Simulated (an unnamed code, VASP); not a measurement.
# Two plane-wave programs on Mo

```
Mo
1.0
     5.02524    0.00000    0.00000
     0.00000    5.02524    0.00000
     0.00000    0.00000    5.02524
Mo
8
Direct
  0.00000 0.00000 0.00000
  0.50000 0.50000 0.50000
  0.25000 0.00000 0.50000
  0.75000 0.00000 0.50000
  0.50000 0.25000 0.00000
  0.50000 0.75000 0.00000
  0.00000 0.50000 0.25000
  0.00000 0.50000 0.75000
```

Alike in both runs: functional r2SCAN; k mesh 5 × 5 × 5; occupations fermi-dirac, width 0.1 eV; no spin polarisation.

The unnamed code relaxed the structure, and its values are those at the end. VASP's run is a single point on that final structure, the one shown.

|  | VASP | unnamed code |
| --- | --- | --- |
| version | VASP 6.6.1 | unnamed code |
| potentials or method | VASP PAW PBE potentials, release 64 (Mo_sv) | plane waves (500 eV) with PAW, scalar-relativistic |
| plane-wave cutoff (eV) | 520 | 500 |
| valence electrons in the cell | 112 | 112 |

|  | VASP | unnamed code | unnamed code less VASP |
| --- | --- | --- | --- |
| pressure (GPa) | 1.1 | 0.0 | -1.10 |

VASP's potentials were made for PBE, not for r2SCAN.
